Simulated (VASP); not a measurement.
A run of VASP 6.6.1 is set up as follows.

INCAR

```
SYSTEM = AlInAsP
  ALGO = Normal
  EDIFF = 1E-6
  ENCUT = 400
  GGA = PE
  GGA_COMPAT = .FALSE.
  ISIF = 2
  ISMEAR = 0
  LASPH = .TRUE.
  LCHARG = .FALSE.
  LREAL = .FALSE.
  LWAVE = .FALSE.
  NBANDS = 66
  NELM = 120
  PREC = Accurate
  SIGMA = 0.03
```

File KPOINTS:

```
k-points
0
G
  6 6 1
  0 0 0
```

POSCAR

```
AlInAsP
1.0
    4.0501042810      0.0000000000      0.0000000000
    0.0000000000      4.0501042810      0.0000000000
    0.0000000000      0.0000000000     23.7639114233
Al As In P
4 4 4 4
Direct
    0.0000000000      0.0000000000     -0.0027104075
    0.5000000000      0.5000000000      0.1172444915
    0.0000000000      0.0000000000      0.2373840003
    0.5000000000      0.5000000000      0.3576248061
    0.0000000000      0.5000000000      0.0572709534
    0.5000000000      1.0000000000      0.1773409958
    0.0000000000      0.5000000000      0.2974884149
    0.5000000000      0.0000000000      0.4167111102
    0.0000000000      0.0000000000      0.4868419484
    0.5000000000      0.5000000000      0.6168969359
    0.0000000000      0.0000000000      0.7469281424
    0.5000000000      0.5000000000      0.8768842189
    0.0000000000      0.5000000000      0.5518307540
    0.5000000000      0.0000000000      0.6819371923
    0.0000000000      0.5000000000      0.8119639360
    0.5000000000      0.0000000000      0.9427217430
```

Potentials or basis: VASP PAW PBE potentials, release 64 (Al, As, In_d, P).

Launch:

```sh
$ cat potpaw_PBE.64/Al/POTCAR potpaw_PBE.64/As/POTCAR potpaw_PBE.64/In_d/POTCAR potpaw_PBE.64/P/POTCAR > POTCAR
$ mpirun -np 1 vasp_std > vasp.out
```

**Question.** Estimate the pressure.

**Answer.** 1.5 GPa.

**Question.** Predict the band gap on the k mesh.

**Answer.** 0.91 eV.

**Question.** Estimate the largest force.

**Answer.** 0.020 eV/Å.

Forces on the atoms (eV/Å):
```
Al   0.000  0.000 -0.017
Al   0.000  0.000  0.001
Al   0.000  0.000  0.002
Al   0.000  0.000  0.002
As   0.000  0.000 -0.002
As   0.000  0.000 -0.002
As   0.000  0.000 -0.004
As   0.000  0.000  0.000
In   0.000  0.000  0.020
In   0.000  0.000  0.002
In   0.000  0.000  0.003
In   0.000  0.000  0.002
P    0.000  0.000  0.000
P    0.000  0.000 -0.002
P    0.000  0.000 -0.002
P    0.000  0.000 -0.003
```

Caveat: spin-orbit coupling is left out, which moves the levels of the heavy elements.

The PBE single point behind this (16 atoms in its input) took 3 min of wall time on one MPI rank of AMD EPYC 9R45 (Zen 5). The host was shared with other jobs.
